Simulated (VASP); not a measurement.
Ta3N: single point with PBEsol

Crystal: Ta3N.

```
Ta N
1.0
     3.00050    0.00000    0.00000
    -1.50025    2.59851    0.00000
     0.00000    0.00000    7.44993
Ta N
3 1
Direct
  0.00000 0.00000 0.50000
  0.33333 0.66667 0.17259
  0.66667 0.33333 0.82741
  0.00000 0.00000 0.00000
```

* Program: VASP 6.6.1
* Task: single point
* Functional: PBEsol
* Potentials or basis: VASP PAW PBE potentials, release 64 (Ta_pv, N)
* Cutoff: 520 eV
* k mesh: 24 × 24 × 8
* Occupations: gaussian, width 0.15 eV
* Spin: no spin polarisation

| Property | Result |
| --- | --- |
| Pressure | 0.4 GPa |
| Largest force | 0.057 eV/Å |
| Band gap on the k mesh | zero (bands 19 and 20 overlap by 0.89 eV) |

Forces in eV/Å, atoms in the order of the input:
```
Ta   0.000  0.000  0.000
Ta   0.000  0.000  0.057
Ta   0.000  0.000 -0.057
N    0.000  0.000  0.000
```

Stress tensor (GPa, compression positive):
```
0.37 0.00 0.00
0.00 0.37 0.00
0.00 0.00 0.52
```

Levels at points of the mesh, in eV from the Fermi level:
```
           k point  band 17  band 18  band 19  band 20  band 21  band 22
(0.00, 0.00, 0.00)    -0.53    -0.53    -0.37     0.29     0.29     1.02
(0.50, 0.00, 0.00)    -1.14    -0.54     0.26     0.74     0.98     3.61
(0.00, 0.00, 0.50)    -1.18    -0.32    -0.32     0.58     0.58     1.28
(0.50, 0.00, 0.50)    -1.28    -1.25     0.22     1.01     1.32     2.52
```

Wall time 4.8 min on 1 thread of Intel(R) Xeon(R) 6975P-C (Granite Rapids), on a shared host, peak memory 0.64 GiB.

Caveat: the PAW data sets were made with another functional, which shifts forces and pressure a little; spin-orbit coupling is left out, which moves the levels of the heavy elements.
